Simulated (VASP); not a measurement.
# IrC (F-43m) in VASP: single point with PBE

Aim: the single point of IrC with PBE.

Program: VASP 6.6.1. These are calculated values, not measurements. Logs are shortened: lines on timing, memory, paths and dates and some standing lists are left out, and cuts for length are marked.

**1. The cell of the first run**

The structure is cubic, space group F-43m (No. 216). The conventional cell has a = 4.621 Å, b = 4.621 Å, c = 4.621 Å, α = 90.00°, β = 90.00°, γ = 90.00°. Ir (site symmetry -43m) has 4 C at 2.00 Å within 2.7 Å. C (site symmetry -43m) has 4 Ir at 2.00 Å within 2.7 Å.

**2. Single point, PBE, collinear spin, zero start**

INCAR reads:

```
ALGO = Normal
EDIFF = 1E-6
ENCUT = 600
GGA = PE
GGA_COMPAT = False
ISIF = 2
ISMEAR = 0
ISPIN = 2
LASPH = True
LCHARG = False
LMAXMIX = 4
LORBIT = 11
LREAL = False
LWAVE = False
MAGMOM = 0 0
NBANDS = 18
NELM = 200
PREC = Accurate
SIGMA = 0.1
```

KPOINTS reads:

```
k-points
0
Gamma
  20 20 20
```

POSCAR reads:

```
IrC
1.0
    0.0000000000      2.3104287723      2.3104287723
    2.3104287723      0.0000000000      2.3104287723
    2.3104287723      2.3104287723      0.0000000000
Ir C
1 1
Direct
    0.0000000000      0.0000000000      0.0000000000
    0.2500000000      0.2500000000      0.2500000000
```

Potentials or basis: VASP PAW PBE potentials, release 64 (Ir, C).

Started as:

```
$ cat potpaw_PBE.64/Ir/POTCAR potpaw_PBE.64/C/POTCAR > POTCAR
$ mpirun -np 1 vasp_std > vasp.out
```

OUTCAR:

```text
EDIFF = 1E-6
   ENCUT = 600
   GGA = PE
   ISIF = 2
   ISMEAR = 0
   ISPIN = 2
   LASPH = True
   LORBIT = 11
   LREAL = False
   NELM = 200
   PREC = Accurate

 ion  position               nearest neighbor table
   1  0.000  0.000  0.000-   2 2.00   2 2.00   2 2.00   2 2.00
   2  0.250  0.250  0.250-   1 2.00   1 2.00   1 2.00   1 2.00

  LATTYP: Found a face centered cubic cell.
 ALAT       =     4.6208575446

  Lattice vectors:

 A1 = (   0.0000000000,   2.3104287723,   2.3104287723)
 A2 = (   2.3104287723,   0.0000000000,   2.3104287723)
 A3 = (   2.3104287723,   2.3104287723,   0.0000000000)

Analysis of symmetry for initial positions (statically):
=====================================================================
 Subroutine PRICEL returns:
 Original cell was already a primitive cell.

 Routine SETGRP: Setting up the symmetry group for a
 face centered cubic supercell.

 Subroutine GETGRP returns: Found 24 space group operations
 (whereof 24 operations were pure point group operations)
 out of a pool of 48 trial point group operations.

The static configuration has the point symmetry T_d .

Analysis of symmetry for dynamics (positions and initial velocities):
=====================================================================
 Subroutine PRICEL returns:
 Original cell was already a primitive cell.

 Routine SETGRP: Setting up the symmetry group for a
 face centered cubic supercell.

 Subroutine GETGRP returns: Found 24 space group operations
 (whereof 24 operations were pure point group operations)
 out of a pool of 48 trial point group operations.

The dynamic configuration has the point symmetry T_d .

Analysis of structural, dynamic, and magnetic symmetry:
=====================================================================
 Subroutine PRICEL returns:
 Original cell was already a primitive cell.

 Routine SETGRP: Setting up the symmetry group for a
 face centered cubic supercell.

 Subroutine GETGRP returns: Found 24 space group operations
 (whereof 24 operations were pure point group operations)
 out of a pool of 48 trial point group operations.

The overall configuration has the point symmetry T_d .

 Subroutine INISYM returns: Found 24 space group operations
 (whereof 24 operations are pure point group operations),
 and found     1 'primitive' translations

----------------------------------------------------------------------------------------

                                     Primitive cell
[... 114 lines left out ...]
  Thomas-Fermi vector in A             =   2.452057
   LORBIT       =     11    0 simple, 1 ext, 2 COOP (PROOUT), +10 PAW based schemes
   GGA     = PE    functional components
   LHFCALC =     F    Hartree Fock is set to
   AEXX    =    0.0000 exact exchange contribution
   IVDW    =     0    specifies the selected vdW correction
   LEPSILON=     F    determine dielectric tensor
   LRPA    =     F    only Hartree local field effects (RPA)
 spin polarized calculation
 Gauss-broadening in eV      SIGMA  =   0.10
  energy-cutoff  :      600.00
  volume of cell :       24.67
 maximum number of plane-waves:       869
 NGX is ok and might be reduce to    28
   NGX = 13   NGY = 13   NGZ = 13

 number of electron      12.9999999 magnetization       0.0000038

 number of electron      12.9999999 magnetization      -0.0000065

 Free energy of the ion-electron system (eV)
  ---------------------------------------------------
  ext. energy  EPLUGINS =         0.00000000
  ---------------------------------------------------
  free energy    TOTEN  =       -17.00383263 eV

  energy without entropy =      -17.00028391  energy(sigma->0) =      -17.00205827

 E-fermi :   7.4741     XC(G=0): -12.3291

 val. band max:        7.4730332590   @ k =   0.4500   0.3000   0.0000
 cond. band min:       7.4834242027   @ k =  -0.3500   0.3000   0.0500
 fundamental gap:      0.0103909437
 Fermi energy:         7.4740786559

 spin component 1

 k-point     1 :       0.0000    0.0000    0.0000
  band No.  band energies     occupation
      1      -6.7064      1.00000
      2       0.8150      1.00000
      3       0.8150      1.00000
      4       0.8150      1.00000
      5       5.1035      1.00000
      6       5.1035      1.00000
[... 493 lines left out ...]
     17      33.3850      0.00000
     18      34.5669      0.00000

 [... further k-points ...]

 spin component 2

 k-point     1 :       0.0000    0.0000    0.0000
  band No.  band energies     occupation
      1      -6.7064      1.00000
      2       0.8150      1.00000
      3       0.8150      1.00000
      4       0.8150      1.00000
      5       5.1035      1.00000
      6       5.1035      1.00000
[... 493 lines left out ...]
     17      33.3850      0.00000
     18      34.5669      0.00000

 [... further k-points ...]

------------------------ aborting loop because EDIFF is reached ----------------------------------------

  FORCE on cell =-STRESS in cart. coord.  units (eV):
  Direction    XX          YY          ZZ          XY          YZ          ZX
  --------------------------------------------------------------------------------------
  -------------------------------------------------------------------------------------
  Total        0.2935745      0.2935745      0.2935745      0.0000000      0.0000000      0.0000000
  in kB       19.0687045     19.0687045     19.0687045      0.0000000      0.0000000      0.0000000
  external PRESSURE =      19.0687045 kB  Pullay stress =       0.0000000 kB

 VOLUME and BASIS-vectors are now :
 -----------------------------------------------------------------------------
  energy-cutoff  :      600.00
  volume of cell :       24.67
      direct lattice vectors                 reciprocal lattice vectors
     0.000000000  2.310428772  2.310428772    -0.216410047  0.216410047  0.216410047
     2.310428772  0.000000000  2.310428772     0.216410047 -0.216410047  0.216410047
     2.310428772  2.310428772  0.000000000     0.216410047  0.216410047 -0.216410047

 POSITION                                       TOTAL-FORCE (eV/Angst)
 -----------------------------------------------------------------------------------
      0.00000      0.00000      0.00000        -0.000000      0.000000      0.000000
      1.15521      1.15521      1.15521         0.000000     -0.000000     -0.000000
 -----------------------------------------------------------------------------------
    total drift:                                0.000000      0.000000      0.000000

  FREE ENERGIE OF THE ION-ELECTRON SYSTEM (eV)
  ---------------------------------------------------
  free  energy   TOTEN  =       -17.0038326286 eV

  energy  without entropy=      -17.0002839066  energy(sigma->0) =      -17.00205827

 total charge

# of ion       s       p       d       tot
------------------------------------------
    1        0.756   0.690   7.208   8.654
    2        0.871   1.490   0.000   2.361
--------------------------------------------------
tot          1.628   2.179   7.208  11.015

 magnetization (x)

# of ion       s       p       d       tot
------------------------------------------
    1       -0.000   0.000  -0.000  -0.000
    2       -0.000   0.000   0.000   0.000
--------------------------------------------------
tot         -0.000   0.000  -0.000  -0.000
```

Wall time 4.1 min (1 thread of Intel Xeon (Emerald Rapids), shared host); peak memory 0.35 GiB.

Results:

```yaml
Free_energy: -17.0038 eV
Pressure: 1.9 GPa
Net_moment: 0.00 μB per cell
Valence_electrons_inside_the_program's_atomic_spheres: Ir 8.65; C 2.36
```

Caveat: no moment was typed at the start, so none could form; spin-orbit coupling is left out, which moves the levels of the heavy elements.
